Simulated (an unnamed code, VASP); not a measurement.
## ZnBr2: VASP beside the unnamed code

```
Zn Br
1.0
     3.16047   -2.14053    0.00000
     3.16047    2.14053    0.00000
    -1.24067    0.00000    6.95584
Zn Br
1 2
Direct
  0.00000 0.00000 0.00000
  0.26661 0.26661 0.79160
  0.73339 0.73339 0.20840
```

Alike in both runs: task single point; functional LDA; k mesh 5 × 5 × 3; no spin polarisation.

```csv
,VASP,unnamed code
version,VASP 6.6.1,unnamed code
potentials or method,"VASP PAW LDA potentials, release 64 (Zn, Br), cutoff 500 eV","plane waves, PAW"
occupations,"gaussian, width 0.01 eV",fixed
valence electrons in the cell,26,26
```

```csv
,VASP,unnamed code,unnamed code less VASP
gap on the k mesh at the Fermi level (eV),2.91,2.90,-0.016
```

LDA's correlation is that of Perdew and Zunger in VASP and of Perdew and Wang (1992) in the unnamed code.
